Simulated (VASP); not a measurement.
# WF2 (Fm-3m) in VASP: a series of runs

The runs below take WF2 through relaxation of cell and atoms, with PBE+U.

Program: VASP 6.6.1. These are calculated values, not measurements. Logs are shortened: lines on timing, memory, paths and dates and some standing lists are left out, and cuts for length are marked.

**1. The cell of the first run**

The structure is cubic, space group Fm-3m (No. 225). The conventional cell has a = 5.359 Å, b = 5.359 Å, c = 5.359 Å, α = 90.00°, β = 90.00°, γ = 90.00°. W (site symmetry m-3m) has 8 F at 2.32 Å within 3.1 Å. Within 3.1 Å of F (site symmetry -43m) lie 4 W at 2.32 Å and 6 F at 2.68 Å.

**2. Relaxation of cell and atoms, PBE+U**

INCAR

```
SYSTEM = WF2
PREC = Accurate
ENCUT = 600
EDIFF = 1E-7
ISMEAR = 0
SIGMA = 0.02
LREAL = .FALSE.
LASPH = .TRUE.
NELM = 150
ALGO = Normal
ISIF = 3
LWAVE = .FALSE.
LCHARG = .FALSE.
LMAXMIX = 4
LDAU = .TRUE.
LDAUTYPE = 2
LDAUL = 2 -1
LDAUU = 6.2 0
LDAUJ = 0 0
LDAUPRINT = 1
GGA = PE
IBRION = 2
NSW = 100
EDIFFG = -0.01
```

KPOINTS

```
Automatic mesh
0
G
  10 10 10
  0 0 0
```

POSCAR

```
WF2
1.0
    0.0000000000      2.6797043382      2.6797043382
    2.6797043382      0.0000000000      2.6797043382
    2.6797043382      2.6797043382      0.0000000000
W F
1 2
Direct
    0.0000000000      0.0000000000      0.0000000000
    0.2500000000      0.2500000000      0.2500000000
    0.7500000000      0.7500000000      0.7500000000
```

Potentials or basis: VASP PAW PBE potentials, release 64 (W_sv, F).

On the command line:

```sh
cat potpaw_PBE.64/W_sv/POTCAR potpaw_PBE.64/F/POTCAR > POTCAR
mpirun -np 1 vasp_std > vasp.out
```

OUTCAR:

```text
SYSTEM = WF2
   PREC = Accurate
   ENCUT = 600
   EDIFF = 1E-7
   ISMEAR = 0
   LREAL = .FALSE.
   LASPH = .TRUE.
   NELM = 150
   ISIF = 3
   GGA = PE
   IBRION = 2
   NSW = 100
   EDIFFG = -0.01

 ion  position               nearest neighbor table
   1  0.000  0.000  0.000-   3 2.32   3 2.32   3 2.32   2 2.32   2 2.32   2 2.32   3 2.32   2 2.32

   2  0.250  0.250  0.250-   1 2.32   1 2.32   1 2.32   1 2.32
   3  0.750  0.750  0.750-   1 2.32   1 2.32   1 2.32   1 2.32

  LATTYP: Found a face centered cubic cell.
 ALAT       =     5.3594086764

  Lattice vectors:

 A1 = (   0.0000000000,   2.6797043382,   2.6797043382)
 A2 = (   2.6797043382,   0.0000000000,   2.6797043382)
 A3 = (   2.6797043382,   2.6797043382,   0.0000000000)

Analysis of symmetry for initial positions (statically):
=====================================================================
 Subroutine PRICEL returns:
 Original cell was already a primitive cell.

 Routine SETGRP: Setting up the symmetry group for a
 face centered cubic supercell.

 Subroutine GETGRP returns: Found 48 space group operations
 (whereof 48 operations were pure point group operations)
 out of a pool of 48 trial point group operations.

The static configuration has the point symmetry O_h .

Analysis of symmetry for dynamics (positions and initial velocities):
=====================================================================
 Subroutine PRICEL returns:
 Original cell was already a primitive cell.

 Routine SETGRP: Setting up the symmetry group for a
 face centered cubic supercell.

 Subroutine GETGRP returns: Found 48 space group operations
 (whereof 48 operations were pure point group operations)
 out of a pool of 48 trial point group operations.

The dynamic configuration has the point symmetry O_h .

 Subroutine INISYM returns: Found 48 space group operations
 (whereof 48 operations are pure point group operations),
 and found     1 'primitive' translations

----------------------------------------------------------------------------------------

                                     Primitive cell

  volume of cell :      38.4849

  direct lattice vectors                    reciprocal lattice vectors
     0.000000000  2.679704338  2.679704338    -0.186587749  0.186587749  0.186587749
     2.679704338  0.000000000  2.679704338     0.186587749 -0.186587749  0.186587749
     2.679704338  2.679704338  0.000000000     0.186587749  0.186587749 -0.186587749

  length of vectors
     3.789674218  3.789674218  3.789674218     0.323179461  0.323179461  0.323179461

  position of ions in fractional coordinates (direct lattice)
     0.000000000  0.000000000  0.000000000
     0.250000000  0.250000000  0.250000000
     0.750000000  0.750000000  0.750000000

  ion indices of the primitive-cell ions
   primitive index   ion index
                 1           1
                 2           2
                 3           3

----------------------------------------------------------------------------------------

 KPOINTS: Automatic mesh

Automatic generation of k-mesh.
 Grid dimensions read from file:
 generate k-points for:   10   10   10

 Generating k-lattice:
[... 111 lines left out ...]
  ext. energy  EPLUGINS =         0.00000000
  ---------------------------------------------------
  free energy    TOTEN  =       -14.00280329 eV

  energy without entropy =      -14.00276876  energy(sigma->0) =      -14.00278603

------------------------ aborting loop because EDIFF is reached ----------------------------------------

  FORCE on cell =-STRESS in cart. coord.  units (eV):
  Direction    XX          YY          ZZ          XY          YZ          ZX
  --------------------------------------------------------------------------------------
  -------------------------------------------------------------------------------------
  Total        0.0398949      0.0398949      0.0398949     -0.0000000      0.0000000      0.0000000
  in kB        1.6608776      1.6608776      1.6608776     -0.0000000      0.0000000      0.0000000
  external PRESSURE =       1.6608776 kB  Pullay stress =       0.0000000 kB

 VOLUME and BASIS-vectors are now :
 -----------------------------------------------------------------------------
  energy-cutoff  :      600.00
  volume of cell :       38.48
      direct lattice vectors                 reciprocal lattice vectors
     0.000000000  2.679704338  2.679704338    -0.186587749  0.186587749  0.186587749
     2.679704338  0.000000000  2.679704338     0.186587749 -0.186587749  0.186587749
     2.679704338  2.679704338  0.000000000     0.186587749  0.186587749 -0.186587749

 POSITION                                       TOTAL-FORCE (eV/Angst)
 -----------------------------------------------------------------------------------
      0.00000      0.00000      0.00000        -0.000000     -0.000000     -0.000000
      1.33985      1.33985      1.33985        -0.000000      0.000000     -0.000000
      4.01956      4.01956      4.01956         0.000000     -0.000000      0.000000
 -----------------------------------------------------------------------------------
    total drift:                                0.000000     -0.000000      0.000000

  FREE ENERGIE OF THE ION-ELECTRON SYSTEM (eV)
  ---------------------------------------------------
  free  energy   TOTEN  =       -14.0028032946 eV

  energy  without entropy=      -14.0027687645  energy(sigma->0) =      -14.00278603

atom =   1  type =  1  l = 2

 onsite density matrix

spin component  1

  0.0524  0.0000  0.0000  0.0000  0.0000
  0.0000  0.0524  0.0000 -0.0000 -0.0000
  0.0000  0.0000  0.8083 -0.0000 -0.0000
  0.0000 -0.0000 -0.0000  0.0524  0.0000
  0.0000 -0.0000 -0.0000  0.0000  0.8083

spin component  2

  0.0524  0.0000  0.0000  0.0000  0.0000
  0.0000  0.0524  0.0000 -0.0000 -0.0000
  0.0000  0.0000  0.8083 -0.0000 -0.0000
  0.0000 -0.0000 -0.0000  0.0524  0.0000
  0.0000 -0.0000 -0.0000  0.0000  0.8083

 occupancies and eigenvectors

  o =  0.0524  v =  0.0000 -0.9769 -0.0000 -0.2138 -0.0000  0.0000  0.0000  0.0000  0.0000  0.0000      0.0000  0.0000  0.0000  0.0000  0.0000  0.0000  0.0000  0.0000  0.0000  0.0000
  o =  0.0524  v =  0.0000  0.0000  0.0000  0.0000  0.0000  0.0000 -0.9769 -0.0000 -0.2138 -0.0000      0.0000  0.0000  0.0000  0.0000  0.0000  0.0000  0.0000  0.0000  0.0000  0.0000
  o =  0.0524  v =  1.0000  0.0000  0.0000  0.0000  0.0000  0.0000  0.0000  0.0000  0.0000  0.0000      0.0000  0.0000  0.0000  0.0000  0.0000  0.0000  0.0000  0.0000  0.0000  0.0000
  o =  0.0524  v =  0.0000  0.0000  0.0000  0.0000  0.0000  1.0000  0.0000  0.0000  0.0000  0.0000      0.0000  0.0000  0.0000  0.0000  0.0000  0.0000  0.0000  0.0000  0.0000  0.0000
  o =  0.0524  v =  0.0000  0.2138 -0.0000 -0.9769  0.0000  0.0000  0.0000  0.0000  0.0000  0.0000      0.0000  0.0000  0.0000  0.0000  0.0000  0.0000  0.0000  0.0000  0.0000  0.0000
  o =  0.0524  v =  0.0000  0.0000  0.0000  0.0000  0.0000  0.0000  0.2138 -0.0000 -0.9769  0.0000      0.0000  0.0000  0.0000  0.0000  0.0000  0.0000  0.0000  0.0000  0.0000  0.0000
  o =  0.8083  v =  0.0000  0.0000  0.0000  0.0000  0.0000  0.0000 -0.0000 -0.9959  0.0000 -0.0909      0.0000  0.0000  0.0000  0.0000  0.0000  0.0000  0.0000  0.0000  0.0000  0.0000
  o =  0.8083  v =  0.0000 -0.0000 -0.9959  0.0000 -0.0909  0.0000  0.0000  0.0000  0.0000  0.0000      0.0000  0.0000  0.0000  0.0000  0.0000  0.0000  0.0000  0.0000  0.0000  0.0000
  o =  0.8083  v =  0.0000 -0.0000 -0.0909  0.0000  0.9959  0.0000  0.0000  0.0000  0.0000  0.0000      0.0000  0.0000  0.0000  0.0000  0.0000  0.0000  0.0000  0.0000  0.0000  0.0000
  o =  0.8083  v =  0.0000  0.0000  0.0000  0.0000  0.0000  0.0000 -0.0000 -0.0909  0.0000  0.9959      0.0000  0.0000  0.0000  0.0000  0.0000  0.0000  0.0000  0.0000  0.0000  0.0000

--------------------------------------- Ionic step        2  -------------------------------------------

 number of electron      27.9999987 magnetization

 Free energy of the ion-electron system (eV)
  ---------------------------------------------------
  ext. energy  EPLUGINS =         0.00000000
  ---------------------------------------------------
  free energy    TOTEN  =       -14.00282691 eV

  energy without entropy =      -14.00279228  energy(sigma->0) =      -14.00280960

 E-fermi :   5.8733     XC(G=0): -11.0505

 val. band max:        5.8665569073   @ k =   0.5000   0.5000   0.0000
 cond. band min:       6.1665067994   @ k =   0.1000   0.0000   0.0000
 fundamental gap:      0.2999498921
 Fermi energy:         5.8732644264

 k-point     1 :       0.0000    0.0000    0.0000
  band No.  band energies     occupation
      1     -67.5642      2.00000
      2     -31.7909      2.00000
      3     -31.7908      2.00000
      4     -31.7906      2.00000
      5     -20.0463      2.00000
      6     -18.9784      2.00000
[... 481 lines left out ...]
      5     -19.5354      2.00000
      6     -19.2649      2.00000
[... 10 lines left out ...]
     17      11.1359      0.00000
     18      11.2058      0.00000

 [... further k-points ...]

------------------------ aborting loop because EDIFF is reached ----------------------------------------

  FORCE on cell =-STRESS in cart. coord.  units (eV):
  Direction    XX          YY          ZZ          XY          YZ          ZX
  --------------------------------------------------------------------------------------
  -------------------------------------------------------------------------------------
  Total       -0.0156465     -0.0156465     -0.0156465      0.0000000      0.0000000     -0.0000000
  in kB       -0.6501304     -0.6501304     -0.6501304      0.0000000      0.0000000     -0.0000000
  external PRESSURE =      -0.6501304 kB  Pullay stress =       0.0000000 kB

 VOLUME and BASIS-vectors are now :
 -----------------------------------------------------------------------------
  energy-cutoff  :      600.00
  volume of cell :       38.56
      direct lattice vectors                 reciprocal lattice vectors
    -0.000000000  2.681423491  2.681423491    -0.186468121  0.186468121  0.186468121
     2.681423491  0.000000000  2.681423491     0.186468121 -0.186468121  0.186468121
     2.681423491  2.681423491  0.000000000     0.186468121  0.186468121 -0.186468121

 POSITION                                       TOTAL-FORCE (eV/Angst)
 -----------------------------------------------------------------------------------
      5.36285      5.36285      5.36285        -0.000000      0.000000     -0.000000
      1.34071      1.34071      1.34071         0.000000     -0.000000     -0.000000
      4.02214      4.02214      4.02214         0.000000      0.000000      0.000000
 -----------------------------------------------------------------------------------
    total drift:                                0.000000     -0.000000      0.000000

  FREE ENERGIE OF THE ION-ELECTRON SYSTEM (eV)
  ---------------------------------------------------
  free  energy   TOTEN  =       -14.0028269120 eV

  energy  without entropy=      -14.0027922819  energy(sigma->0) =      -14.00280960

 reached required accuracy - stopping structural energy minimisation
```

Wall time 60 s (1 thread of Intel Xeon Platinum 8259CL at 2.50GHz (Skylake/Cascade Lake), shared host); peak memory 0.2 GiB.

Results:

| Property | Result |
| --- | --- |
| Free energy | -14.0028 eV |
| Relaxed volume | 12.85 Å³/atom |
| Relaxed cell | a = 3.792 Å, b = 3.792 Å, c = 3.792 Å, α = 60.00°, β = 60.00°, γ = 60.00° |
| Space group after relaxing (to 0.1 Å) | Fm-3m (No. 225) |
| Energy gained by relaxing | 0.0 meV/atom |
| Ionic steps | 2 |
| Pressure after relaxing | -0.1 GPa |
| Band gap on the k mesh | zero (bands 14 and 15 overlap by 0.05 eV) |

Final structure:
```cif
data_structure
_symmetry_space_group_name_H-M 'P 1'
_symmetry_Int_Tables_number 1
_cell_length_a 3.7921
_cell_length_b 3.7921
_cell_length_c 3.7921
_cell_angle_alpha 60.000
_cell_angle_beta 60.000
_cell_angle_gamma 60.000
_cell_volume 38.56
loop_
_atom_site_label
_atom_site_type_symbol
_atom_site_fract_x
_atom_site_fract_y
_atom_site_fract_z
_atom_site_occupancy
W1 W 0.00000 0.00000 0.00000 1
F1 F 0.25000 0.25000 0.25000 1
F2 F 0.75000 0.75000 0.75000 1
```

Eigenvalues of the final occupation matrices:
```csv
site,spin,trace,eigenvalues
site 1 d,1,1.77,0.05 0.05 0.05 0.81 0.81
site 1 d,2,1.77,0.05 0.05 0.05 0.81 0.81
```

Caveat: spin-orbit coupling is left out, which moves the levels of the heavy elements; U without spin polarisation on a metal has little footing.

**3. Relaxation of cell and atoms, PBE+U**

INCAR

```
PREC = Accurate
ENCUT = 600
EDIFF = 1E-7
ISMEAR = 0
SIGMA = 0.02
LREAL = False
LASPH = True
NELM = 150
ALGO = Normal
ISIF = 3
LWAVE = False
LCHARG = False
LMAXMIX = 4
LDAU = True
LDAUTYPE = 2
LDAUL = 2 -1
LDAUU = 6.2 0
LDAUJ = 0 0
LDAUPRINT = 1
GGA = PE
IBRION = 2
NSW = 80
EDIFFG = -0.01
```

KPOINTS

```
regular mesh
0
Gamma
  10 10 10
```

POSCAR is that of step 2.

Potentials or basis: VASP PAW PBE potentials, release 64 (W_sv, F).

On the command line:

```sh
cat potpaw_PBE.64/W_sv/POTCAR potpaw_PBE.64/F/POTCAR > POTCAR
mpirun -np 1 vasp_std > vasp.out
```

Run time: 59 s. Hardware: 1 thread of Intel Xeon Platinum 8259CL at 2.50GHz (Skylake/Cascade Lake), shared host; peak memory 0.2 GiB.

Results (log left out):

```
Free energy                           : -14.0028 eV
Relaxed volume                        : 12.85 Å³/atom
Relaxed cell                          : a = 3.792 Å, b = 3.792 Å, c = 3.792 Å, α = 60.00°, β = 60.00°, γ = 60.00°
Space group after relaxing (to 0.1 Å) : Fm-3m (No. 225)
Energy gained by relaxing             : 0.0 meV/atom
Ionic steps                           : 2
Pressure after relaxing               : -0.1 GPa
Band gap on the k mesh                : zero (bands 14 and 15 overlap by 0.05 eV)
```

Final structure:
```
W F
1.0
     0.00000    2.68142    2.68142
     2.68142    0.00000    2.68142
     2.68142    2.68142    0.00000
W F
1 2
Direct
  0.00000 0.00000 0.00000
  0.25000 0.25000 0.25000
  0.75000 0.75000 0.75000
```

Levels at points of the mesh, in eV from the Fermi level:
| k point | band 10 | band 11 | band 12 | band 13 | band 14 | band 15 | band 16 | band 17 | band 18 |
| --- | --- | --- | --- | --- | --- | --- | --- | --- | --- |
| (0.00, 0.00, 0.00) | -5.99 | -5.99 | -5.99 | -0.78 | -0.78 | -0.05 | 5.75 | 5.75 | 5.75 |
| (0.50, 0.00, 0.00) | -7.14 | -6.71 | -6.71 | -0.34 | -0.34 | 3.55 | 5.15 | 5.34 | 5.34 |
| (0.50, 0.50, 0.00) | -6.11 | -6.11 | -5.66 | -0.85 | -0.01 | 3.51 | 5.17 | 5.17 | 6.47 |

Eigenvalues of the final occupation matrices:
```
    site  spin  trace               eigenvalues
site 1 d     1   1.77  0.05 0.05 0.05 0.81 0.81
site 1 d     2   1.77  0.05 0.05 0.05 0.81 0.81
```

Caveat: spin-orbit coupling is left out, which moves the levels of the heavy elements; U without spin polarisation on a metal has little footing.

The gap in the log of VASP goes by the Fermi energy; the results here count the filled bands.